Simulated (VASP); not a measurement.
PtS2: single point with PBE

The system is PtS2.

```
Pt S
1.0
     1.73914    1.00409    5.09587
    -1.73914    1.00409    5.09587
     0.00000   -2.00819    5.09587
Pt S
1 2
Direct
  0.99737 0.99737 0.99737
  0.42560 0.42560 0.42560
  0.24369 0.24369 0.24369
```

| Property | Result |
| --- | --- |
| Program | VASP 6.6.1 |
| Task | single point |
| Functional | PBE |
| Potentials or basis | VASP PAW PBE potentials, release 64 (Pt, S) |
| Cutoff | 500 eV |
| k mesh | 6 × 6 × 6 |
| Occupations | methfessel-paxton, width 0.5 eV |
| Spin | no spin polarisation |

The pressure is 3.0 GPa. The largest force is 0.131 eV/Å and the band gap on the k mesh is zero (bands 11 and 12 overlap by 0.40 eV).

Forces on the atoms (eV/Å):
```
Pt   0.000  0.000  0.057
S    0.000  0.000  0.075
S    0.000  0.000 -0.131
```

Stress tensor (GPa, compression positive):
```
3.26 0.00 0.00
0.00 3.26 0.00
0.00 0.00 2.50
```

Levels at points of the mesh, in eV from the Fermi level:
```
           k point  band 8  band 9  band 10  band 11  band 12  band 13  band 14  band 15
(0.00, 0.00, 0.00)   -2.77   -0.25    -0.25     0.43     0.81     0.81     2.91     6.31
(0.50, 0.00, 0.00)   -3.13   -2.46    -2.12    -1.47     0.53     1.17     3.66     5.56
(0.50, 0.50, 0.00)   -3.44   -2.74    -2.11    -2.02     0.42     1.79     4.56     7.11
(0.50, 0.50, 0.50)   -3.01   -1.90     0.17     0.17     0.39     0.39     3.46     7.03
```

Wall time 62 s on 1 thread of Intel Xeon 8481C, on a shared host, peak memory 0.24 GiB.

Caveat: the cell stands under pressure; spin-orbit coupling is left out, which moves the levels of the heavy elements.
